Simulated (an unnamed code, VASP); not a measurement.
TiSe: VASP beside the unnamed code

INCAR

```
PREC     = Accurate       # precision mode
ENCUT    = 520            # plane-wave cutoff, eV
EDIFF    = 1E-7           # SCF threshold, eV
ISMEAR   = 0              # smearing method
SIGMA    = 0.05           # smearing width, eV
LREAL    = False          # projectors in reciprocal space
LASPH    = True           # aspherical terms in the spheres
NELM     = 80             # most SCF steps
ALGO     = Normal         # electronic algorithm
ISIF     = 2              # what is computed and relaxed
LWAVE    = False          # write WAVECAR
LCHARG   = False          # write CHGCAR
GGA      = PS             # functional
NBANDS   = 26             # bands
```

Contents of KPOINTS:

```
Automatic mesh
0
Gamma
  9 9 6
```

Contents of POSCAR:

```
TiSe
1.0
    3.5590000000      0.0000000000      0.0000000000
   -1.7795000000      3.0821844121      0.0000000000
    0.0000000000      0.0000000000      6.2200000000
Ti Se
2 2
Direct
    0.0000000000      0.0000000000      0.0000000000
    0.0000000000      0.0000000000      0.5000000000
    0.3643925063      0.6899741144      0.2513401823
    0.6666666667      0.3333333333      0.7500000000
```

Input for the unnamed code:

```yaml
crystal:
  lattice:
    - [3.559, 0.0, 0.0]
    - [-1.7795, 3.0821844121, 0.0]
    - [0.0, 0.0, 6.22]
  atoms:
    - { symbol: Ti, position: [0.0, 0.0, 0.0] }
    - { symbol: Ti, position: [0.0, 0.0, 0.5] }
    - { symbol: Se, position: [0.3643925063, 0.6899741144, 0.2513401823] }
    - { symbol: Se, position: [0.6666666667, 0.3333333333, 0.75] }
basis:
  ecutwfc: 420
  fft_grid_basis: typed
kpoints:
  mp_grid: { grid: [9, 9, 6] }
hamiltonian:
  xc: pbesol
  pseudopotentials: { kind: paw }
scf:
  occupations: { method: gaussian, width: 0.05 }
output:
  forces: true
  stress: true
  eigenvalues: true
  bader: true
  write_density: true
  volumetric_format: npy
```

Alike in both runs: task single point; functional PBEsol; k mesh 9 × 9 × 6; occupations gaussian, width 0.05 eV; no spin polarisation.

|  | VASP | unnamed code |
| --- | --- | --- |
| version | VASP 6.6.1 | unnamed code |
| potentials or method | VASP PAW PBE potentials, release 64 (Ti_sv, Se), cutoff 520 eV | scalar-relativistic, plane waves, PAW |
| valence electrons in the cell | 36 | 56 |

The unnamed code gave:

- gap on the k mesh at the Fermi level (eV): none
- pressure (GPa): -0.4
- traceless stress, the component that is largest in VASP (GPa): 6.95
- rms of the force components (eV/Å): 0.278

Problem. What did VASP give for the same quantities?

Solution. gap on the k mesh at the Fermi level (eV): none; pressure (GPa): -0.2; traceless stress, the component that is largest in VASP (GPa): 6.96; rms of the force components (eV/Å): 0.280.

VASP's potentials were made for PBE, not for PBEsol. Atom by atom the forces differ by 0.002 eV/Å (rms over components). A gap of «none» marks a metal or a gap that the smearing closes. VASP's potentials hold 36 valence electrons a cell and the unnamed code's 56, so a difference there can come from the potentials and not from the codes.

Run times:

|  | VASP | unnamed code |
| --- | --- | --- |
| wall time | not given | 150 s |
| run on | 1 core | 1 thread |
| processor | Intel Xeon Platinum 8259CL (Skylake/Cascade Lake) | Arm Neoverse N1 |
| launch command | `mpirun -np 1 vasp_std > vasp.out` | `dft run input.yaml --threads 1 --pin off --max-ram 2560MiB --backend cpu --events-out ev --progress --plain --runs-dir out` |

Each run was timed once on a shared host, so it is rough. A time includes anything else that the run computed. The unnamed code was a development build. These times show the scale of the cost.
